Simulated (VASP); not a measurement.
**RuAuCl4: relaxation of cell and atoms with PBE**

Crystal: RuAuCl4.

```
CELL_PARAMETERS angstrom
5.24868 0.00000 0.00000
0.00000 5.24868 0.00000
0.00000 0.00000 5.24868
ATOMIC_POSITIONS crystal
Ru 0.50000 0.50000 0.50000
Au 0.00000 0.00000 0.00000
Cl 0.19778 0.19778 0.19778
Cl 0.80222 0.80222 0.19778
Cl 0.80222 0.19778 0.80222
Cl 0.19778 0.80222 0.80222
```

The cell was generated, and may not be a known phase.

- Program: VASP 6.6.1
- Task: relaxation of cell and atoms
- Functional: PBE
- Potentials or basis: VASP PAW PBE potentials, release 64 (Ru_pv, Au, Cl)
- Cutoff: 600 eV
- k mesh: 2 × 2 × 2
- Occupations: gaussian, width 0.15 eV
- Spin: collinear spin, ferromagnetic start
- Starting moments: [1.0, 0.0, 0.0, 0.0, 0.0, 0.0] μB
- Dipole correction: no
- Further INCAR settings: ALGO = Normal; EDIFF = 1e-06; IBRION = 2; EDIFFG = -0.08; NSW = 36; ISIF = 3

```yaml
Relaxed_volume: 28.67 Å³/atom
Relaxed_cell: a = 5.562 Å, b = 5.562 Å, c = 5.562 Å, α = 90.00°, β = 90.00°, γ = 90.00°
Space_group_after_relaxing_to_0.1_Å: P-43m (No. 215)
Energy_gained_by_relaxing: 3750.8 meV/atom
Ionic_steps: 16
Pressure_after_relaxing: 0.3 GPa
Largest_force_after_relaxing: 0.050 eV/Å
Net_moment: 0.00 μB per cell
Valence_electrons_inside_the_program's_atomic_spheres: Ru 12.53; Au 9.51; Cl 5.05
```

Forces in eV/Å, atoms in the order of the input:
```
Ru   0.000  0.000  0.000
Au   0.000  0.000  0.000
Cl  -0.029 -0.029 -0.029
Cl   0.029  0.029 -0.029
Cl   0.029 -0.029  0.029
Cl  -0.029  0.029  0.029
```

The path:
```tsv
step	energy change (eV)	largest force (eV/Å)	pressure (GPa)	volume (Å³)
1	0.0000	27.5960	67.26	144.59
2	-20.2479	1.8227	1.58	476.45
3	-20.4872	1.6280	1.10	470.95
4	-20.5852	1.3153	0.87	461.81
5	-20.8506	0.0058	-0.35	413.72
6	-21.1732	1.1848	-4.57	256.05
7	-21.9144	1.1665	-4.82	195.05
8	-21.5162	2.4179	-0.14	168.56
9	-21.9620	1.2187	-4.45	190.68
10	-21.9608	1.3351	-4.02	186.29
11	-21.9632	1.3075	-4.12	187.19
12	-22.4509	0.5745	-0.45	170.48
13	-22.4704	0.2956	0.79	166.81
14	-22.4704	0.3284	0.65	167.20
15	-22.4925	0.1733	0.46	169.08
16	-22.5051	0.0498	0.29	172.04
```

Final structure:
```yaml
crystal:
  lattice:
    - [5.56177, 0.00000, 0.00000]
    - [0.00000, 5.56177, 0.00000]
    - [0.00000, 0.00000, 5.56177]
  atoms:
    - { symbol: Ru, position: [0.50000, 0.50000, 0.50000] }
    - { symbol: Au, position: [0.00000, 0.00000, 0.00000] }
    - { symbol: Cl, position: [0.26763, 0.26763, 0.26763] }
    - { symbol: Cl, position: [0.73237, 0.73237, 0.26763] }
    - { symbol: Cl, position: [0.73237, 0.26763, 0.73237] }
    - { symbol: Cl, position: [0.26763, 0.73237, 0.73237] }
```

Levels at points of the mesh, in eV from the Fermi level:
Spin up:
| k point | band 22 | band 23 | band 24 | band 25 | band 26 | band 27 | band 28 | band 29 | band 30 | band 31 |
| --- | --- | --- | --- | --- | --- | --- | --- | --- | --- | --- |
| (0.00, 0.00, 0.00) | -2.46 | -2.46 | -2.46 | -0.26 | -0.26 | 0.99 | 1.05 | 1.05 | 1.05 | 5.39 |
| (0.50, 0.00, 0.00) | -1.99 | -1.83 | -1.83 | -0.32 | -0.31 | -0.30 | 0.49 | 0.49 | 2.74 | 4.80 |
| (0.50, 0.50, 0.00) | -1.88 | -1.88 | -1.79 | -0.35 | -0.20 | -0.13 | 0.66 | 0.66 | 3.09 | 6.33 |
| (0.50, 0.50, 0.50) | -2.34 | -2.34 | -2.34 | 0.08 | 0.08 | 1.00 | 1.00 | 1.00 | 1.51 | 5.92 |
Spin down:
```csv
k point,band 24,band 25,band 26,band 27,band 28,band 29
"(0.00, 0.00, 0.00)",-2.46,-0.26,-0.26,0.99,1.05,1.05
"(0.50, 0.00, 0.00)",-1.83,-0.32,-0.31,-0.30,0.49,0.49
"(0.50, 0.50, 0.00)",-1.79,-0.35,-0.20,-0.13,0.66,0.66
"(0.50, 0.50, 0.50)",-2.34,0.08,0.08,1.00,1.00,1.00
```

Run time: 42 min on 1 thread of Intel Xeon 8259CL, with other jobs on the host, peak memory 0.36 GiB.

Caveat: the k points lie up to 0.56 Å⁻¹ apart in the final cell; the volume moved by over 15 % at a fixed basis, so the end points are rough; spin-orbit coupling is left out, which moves the levels of the heavy elements; the relaxation stopped at a loose force limit of 0.08 eV/Å, so its end isn't a converged minimum.
